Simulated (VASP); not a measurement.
# B in VASP: single point with PBE+D3(BJ)

Aim: the single point of B with PBE+D3(BJ).

Program: VASP 6.6.1. These are calculated values, not measurements. Logs are shortened: lines on timing, memory, paths and dates and some standing lists are left out, and cuts for length are marked.

## Step 1: The cell of the first run

The cell holds a slab with vacuum, 1 atom: a = 4.912 Å, b = 4.912 Å, c = 31.565 Å, α = 90.00°, β = 90.00°, γ = 120.00°.

## Step 2: Single point, PBE+D3(BJ), collinear spin

The input, INCAR:

```
SYSTEM = B
PREC = Accurate ; ENCUT = 420
EDIFF = 1E-6 ; ISMEAR = 0
SIGMA = 0.1 ; LREAL = .FALSE.
LASPH = .TRUE. ; NELM = 200
ALGO = Normal ; ISIF = 2
LWAVE = .FALSE. ; LCHARG = .FALSE.
ISPIN = 2 ; MAGMOM = 1
LORBIT = 11 ; LDIPOL = .TRUE.
IDIPOL = 3 ; DIPOL = 0.5 0.5 0.704
GGA = PE ; IVDW = 12
NBANDS = 12 ; GGA_COMPAT = .FALSE.
NELMDL = -8
```

The input, KPOINTS:

```
Automatic mesh
0
G
  6 6 1
  0 0 0
```

The input, POSCAR:

```
B
1.0
    4.9121918800      0.0000000000      0.0000000000
   -2.4560959400      4.2541236400      0.0000000000
    0.0000000000      0.0000000000     31.5649155810
B
1
Direct
    0.8750000000      0.2500000000      0.7038091748
```

Potentials or basis: VASP PAW PBE potentials, release 64 (B).

Run with:

```console
> cat potpaw_PBE.64/B/POTCAR > POTCAR
> mpirun -np 1 vasp_std > vasp.out
```

OUTCAR:

```text
SYSTEM = B
   PREC = Accurate
   ENCUT = 420
   EDIFF = 1E-6
   ISMEAR = 0
   LREAL = .FALSE.
   LASPH = .TRUE.
   NELM = 200
   ISIF = 2
   ISPIN = 2
   LORBIT = 11
   GGA = PE
   IVDW = 12
   NELMDL = -8
 IVDW          = 12

 ion  position               nearest neighbor table
   1  0.875  0.250  0.704-

  LATTYP: Found a hexagonal cell.
 ALAT       =     4.9121918800
 C/A-ratio  =     6.4258311467

  Lattice vectors:

 A1 = (   4.9121918800,   0.0000000000,   0.0000000000)
 A2 = (  -2.4560959400,   4.2541236400,   0.0000000000)
 A3 = (   0.0000000000,   0.0000000000,  31.5649155810)

Analysis of symmetry for initial positions (statically):
=====================================================================
 Subroutine PRICEL returns:
 Original cell was already a primitive cell.

 Routine SETGRP: Setting up the symmetry group for a
 hexagonal supercell.

 Subroutine GETGRP returns: Found 24 space group operations
 (whereof  1 operations were pure point group operations)
 out of a pool of 24 trial point group operations.

The static configuration has the point symmetry C_1 .
 The point group associated with its full space group is D_6h.

Analysis of symmetry for dynamics (positions and initial velocities):
=====================================================================
 Subroutine PRICEL returns:
 Original cell was already a primitive cell.

 Routine SETGRP: Setting up the symmetry group for a
 hexagonal supercell.

 Subroutine GETGRP returns: Found 24 space group operations
 (whereof  1 operations were pure point group operations)
 out of a pool of 24 trial point group operations.

The dynamic configuration has the point symmetry C_1 .
 The point group associated with its full space group is D_6h.

Analysis of structural, dynamic, and magnetic symmetry:
=====================================================================
 Subroutine PRICEL returns:
 Original cell was already a primitive cell.

 Routine SETGRP: Setting up the symmetry group for a
 hexagonal supercell.

 Subroutine GETGRP returns: Found 24 space group operations
 (whereof  1 operations were pure point group operations)
 out of a pool of 24 trial point group operations.

The overall configuration has the point symmetry C_1 .
 The point group associated with its full space group is D_6h.

 Subroutine INISYM returns: Found 24 space group operations
 (whereof  1 operations are pure point group operations),
 and found     1 'primitive' translations

----------------------------------------------------------------------------------------

                                     Primitive cell

  volume of cell :     659.6143

[... 117 lines left out ...]
  free energy    TOTEN  =        -0.55024496 eV

  energy without entropy =       -0.53799940  energy(sigma->0) =       -0.54412218

 E-fermi :  -3.7768     XC(G=0):  -0.6773

 val. band max:       -3.9507448626   @ k =   0.1667   0.1667   0.0000
 cond. band min:      -3.7489008650   @ k =   0.3333   0.1667   0.0000
 fundamental gap:      0.2018439976
 Fermi energy:        -3.7767981288

 spin component 1

 k-point     1 :       0.0000    0.0000    0.0000
  band No.  band energies     occupation
      1      -9.7455      1.00000
      2      -3.6502      0.03665
      3      -3.4676      0.00001
      4      -3.4676      0.00001
      5      -0.3385      0.00000
      6       0.0839      0.00000
      7       0.1731      0.00000
      8       0.5104      0.00000
      9       0.6281      0.00000
     10       1.3026      0.00000
     11       1.3496      0.00000
     12       2.2346      0.00000
[... 76 lines left out ...]
 k-point     7 :       0.3333    0.3333    0.0000
  band No.  band energies     occupation
      1      -9.5445      1.00000
      2      -4.0235      0.99976
      3      -4.0235      0.99976
      4      -3.3753      0.00000
      5       2.2237      0.00000
      6       2.2238      0.00000
      7       2.2688      0.00000
      8       2.2688      0.00000
      9       2.5341      0.00000
     10       2.8305      0.00000
     11       2.9276      0.00000
     12       2.9276      0.00000
 Fermi energy:        -3.7767981288

 spin component 2

 k-point     1 :       0.0000    0.0000    0.0000
  band No.  band energies     occupation
      1      -8.6714      1.00000
      2      -3.3654      0.00000
      3      -2.0325      0.00000
      4      -2.0325      0.00000
      5      -0.0590      0.00000
      6       0.1935      0.00000
      7       0.2079      0.00000
      8       0.6058      0.00000
      9       0.7080      0.00000
     10       1.3753      0.00000
     11       1.4900      0.00000
     12       2.3841      0.00000
[... 76 lines left out ...]
 k-point     7 :       0.3333    0.3333    0.0000
  band No.  band energies     occupation
      1      -8.4478      1.00000
      2      -3.0975      0.00000
      3      -2.7505      0.00000
      4      -2.7505      0.00000
      5       2.5650      0.00000
      6       2.5650      0.00000
      7       2.6695      0.00000
      8       2.6696      0.00000
      9       2.7039      0.00000
     10       2.9172      0.00000
     11       2.9639      0.00000
     12       2.9641      0.00000

------------------------ aborting loop because EDIFF is reached ----------------------------------------

 vacuum level on the upper side and lower side of the slab       (xc-potential included)        -0.030        -0.030

 Edisp (eV)   -0.01657

 E8    (eV) :    -0.0045

  FORCE on cell =-STRESS in cart. coord.  units (eV):
  Direction    XX          YY          ZZ          XY          YZ          ZX
  --------------------------------------------------------------------------------------
  -------------------------------------------------------------------------------------
  Total      -0.54008    -0.54009    -0.00356     0.00000     0.00000     0.00000
  in kB      -1.31184    -1.31186    -0.00865     0.00000     0.00000     0.00000
  external pressure =       -0.88 kB  Pullay stress =        0.00 kB

 VOLUME and BASIS-vectors are now :
 -----------------------------------------------------------------------------
  energy-cutoff  :      420.00
  volume of cell :      659.61
      direct lattice vectors                 reciprocal lattice vectors
     4.912191880  0.000000000  0.000000000     0.203575110  0.117533020  0.000000000
    -2.456095940  4.254123640  0.000000000     0.000000000  0.235066041  0.000000000
     0.000000000  0.000000000 31.564915581     0.000000000  0.000000000  0.031680744

 POSITION                                       TOTAL-FORCE (eV/Angst)
 -----------------------------------------------------------------------------------
      3.68414      1.06353     22.21568        -0.000000      0.000000      0.000000
 -----------------------------------------------------------------------------------
    total drift:                                0.000000      0.000000      0.000003

  FREE ENERGIE OF THE ION-ELECTRON SYSTEM (eV)
  ---------------------------------------------------
  free  energy   TOTEN  =        -0.5668120438 eV

  energy  without entropy=       -0.5545664770  energy(sigma->0) =       -0.56068926

 vacuum level on the upper side and lower side of the slab         0.119         0.119

 total charge

# of ion       s       p       d       tot
------------------------------------------
    1        0.949   0.382   0.000   1.331

 magnetization (x)

# of ion       s       p       d       tot
------------------------------------------
    1        0.016   0.382   0.000   0.398
```

stdout:

```text
POSCAR found type information on POSCAR B
 POSCAR found :  1 types and       1 ions
 scaLAPACK will be used
 LDA part: xc-table for (Slater+PW92), standard interpolation
 POSCAR, INCAR and KPOINTS ok, starting setup
 FFT: planning ... GRIDC
 FFT: planning ... GRID_SOFT
 FFT: planning ... GRID
 WAVECAR not read
 entering main loop
```

It took 6.4 min on 1 thread of AMD EPYC 9755, shared host; peak memory 0.76 GiB.

Results:

- Free energy: -0.5668 eV
- Band gap on the k mesh: zero (filled and empty bands overlap)
- Net moment: 1.00 μB per cell
- Site moments: B +0.40 μB
- Valence electrons inside the program's atomic spheres: B 1.33
- Dispersion energy per atom: -0.017 eV

Levels at points of the mesh, in eV from the Fermi level:
Spin up:
| k point | band 1 | band 2 | band 3 | band 4 | band 5 | band 6 |
| --- | --- | --- | --- | --- | --- | --- |
| (0.00, 0.00, 0.00) | -5.97 | 0.13 | 0.31 | 0.31 | 3.44 | 3.86 |
| (0.50, 0.00, 0.00) | -5.79 | -0.48 | 0.15 | 0.37 | 5.36 | 5.37 |
Spin down:
| k point | band 1 | band 2 | band 3 | band 4 |
| --- | --- | --- | --- | --- |
| (0.00, 0.00, 0.00) | -4.89 | 0.41 | 1.74 | 1.74 |
| (0.50, 0.00, 0.00) | -4.70 | 0.65 | 0.73 | 1.55 |

The gap in the log of VASP goes by the Fermi energy; the results here count the filled bands.